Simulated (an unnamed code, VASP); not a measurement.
## Two plane-wave programs on TePb

```xyz
2
Lattice="0.0000 3.2681 3.2681 3.2681 0.0000 3.2681 3.2681 3.2681 0.0000" Properties=species:S:1:pos:R:3 pbc="T T T"
Te    3.2681    3.2681    3.2681
Pb    0.0000    0.0000    0.0000
```

Alike in both runs: functional r2SCAN; k mesh 8 × 8 × 8; occupations gaussian, width 0.02 eV; no spin polarisation.

The unnamed code relaxed the structure, and its values are those at the end. VASP's run is a single point on that final structure, the one shown.

|  | VASP | unnamed code |
| --- | --- | --- |
| version | VASP 6.6.1 | unnamed code |
| potentials or method | VASP PAW PBE potentials, release 64 (Te, Pb_d) | scalar-relativistic, plane waves, PAW |
| plane-wave cutoff (eV) | 520 | 500 |
| valence electrons in the cell | 20 | 30 |

```tsv
	VASP	unnamed code	unnamed code less VASP
gap on the k mesh at the Fermi level (eV)	1.09	1.09	-0.004
least direct gap on the mesh (eV)	1.09	1.09	-0.004
pressure (GPa)	0.0	0.0	+0.01
```

VASP's potentials were made for PBE, not for r2SCAN. With one functional, cell and mesh, what is left measures potentials, basis and numerics. VASP's potentials hold 20 valence electrons a cell and the unnamed code's 30, so a difference there can come from the potentials and not from the codes.

Neither program's run includes spin-orbit coupling.

Cost of the runs:

- unnamed code: 23 s of wall time on 1 thread of an Arm Neoverse V2, started by `dft run input.yaml --threads 1 --pin off --max-ram 2560MiB --backend cpu --events-out ev --progress --plain --runs-dir out`.

Each run was timed once on a host shared with other jobs, which can slow it. The unnamed code's time covers its whole relaxation, of 4 steps. The unnamed code was a development build.
